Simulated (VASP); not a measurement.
Wanted: the native input for a VASP 6.6.1 run.

| Quantity | Value |
| --- | --- |
| Task | single point |
| Functional | PBE |
| Potentials or basis | VASP PAW PBE potentials, release 64 (Cd, Te) |
| Cutoff | 500 eV |
| k mesh | 10 × 10 × 10 |
| Occupations | gaussian, width 0.05 eV |
| Spin | no spin polarisation |
| Dipole correction | no |
| Further INCAR settings | ALGO = Normal; EDIFF = 1e-06; NBANDS = 16 |

The structure of CdTe lies in POSCAR:

```
CdTe
1.0
    0.0000000000      3.2348979769      3.2348979769
    3.2348979769      0.0000000000      3.2348979769
    3.2348979769      3.2348979769      0.0000000000
Cd Te
1 1
Direct
    0.0000000000      0.0000000000      0.0000000000
    0.2500000000      0.2500000000      0.2500000000
```

The input as run:

INCAR

```
PREC = Accurate ; ENCUT = 500
EDIFF = 1E-6 ; ISMEAR = 0
SIGMA = 0.05 ; LREAL = False
LASPH = True ; NELM = 120
ALGO = Normal ; ISIF = 2
LWAVE = False ; LCHARG = False
GGA = PE ; NBANDS = 16
GGA_COMPAT = False
```

KPOINTS

```
Automatic mesh
0
Gamma
  10 10 10
```

Potentials or basis: VASP PAW PBE potentials, release 64 (Cd, Te).

Launch:

```console
$ cat potpaw_PBE.64/Cd/POTCAR potpaw_PBE.64/Te/POTCAR > POTCAR
$ mpirun -np 1 vasp_std > vasp.out
```

It gave:

| Quantity | Value |
| --- | --- |
| Pressure | 3.0 GPa |
| Band gap on the k mesh | 0.79 eV |

Caveat: semilocal functionals underestimate gaps, and a narrow one can read as zero; spin-orbit coupling is left out, which moves the levels of the heavy elements.

Wall time 25 s on 1 thread of Intel(R) Xeon(R) Platinum 8375C CPU @ 2.90GHz (Ice Lake), with other jobs on the host, peak memory 0.23 GiB.
